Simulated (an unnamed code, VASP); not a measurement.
## WS2 in VASP and in the unnamed code

```xyz
3
Lattice="1.5790 0.9116 6.2250 -1.5790 0.9116 6.2250 0.0000 -1.8233 6.2250" Properties=species:S:1:pos:R:3 pbc="T T T"
W     0.0000    0.0000    0.0000
S     0.0000    0.0000   14.0118
S     0.0000    0.0000   10.8501
```

Change from the starting cell: zz strain of +1 %, crystal datasets.

Alike in both runs: task electric field gradients; functional LDA; k mesh 13 × 13 × 13; occupations fermi-dirac, width 0.08 eV; no spin polarisation.

|  | VASP | unnamed code |
| --- | --- | --- |
| version | VASP 6.6.1 | unnamed code |
| potentials or method | VASP PAW LDA potentials, release 64 (W_sv, S), cutoff 520 eV | all-electron PAW with datasets made for the crystal, scalar-relativistic |

The unnamed code gave:

- pressure (GPa): -5.3
- traceless stress, the component that is largest in VASP (GPa): -0.99
- rms of the force components (eV/Å): 0.354
- size of Vzz on the site where it differs most (V/Å²): 163.5

**Question.** What did VASP give for the same quantities?

**Answer.** Pressure (GPa): -5.0; traceless stress, the component that is largest in VASP (GPa): -0.97; rms of the force components (eV/Å): 0.340; size of Vzz on the site where it differs most (V/Å²): 151.5.

LDA's correlation is that of Perdew and Zunger in VASP and of Perdew and Wang (1992) in the unnamed code. Atom by atom the forces differ by 0.021 eV/Å (rms over components). The unnamed code ran all-electron here, and VASP with PAW potentials.

Spin-orbit coupling is off throughout.

Cost of the runs:

|  | VASP | unnamed code |
| --- | --- | --- |
| wall time | not given | 99 s |
| run on | 1 core | 1 thread |
| processor | Intel Xeon 8259CL | Arm Neoverse V2 |
| launch command | `mpirun -np 1 vasp_std > vasp.out` | `dft run input.yaml --threads 1 --pin off --max-ram 6144MiB --backend cpu --events-out ev --progress --plain --runs-dir out` |

Each run was timed once on a shared host, so it is rough. A run may also have computed things that aren't shown. The unnamed code was a development build. These times show the scale of the cost.
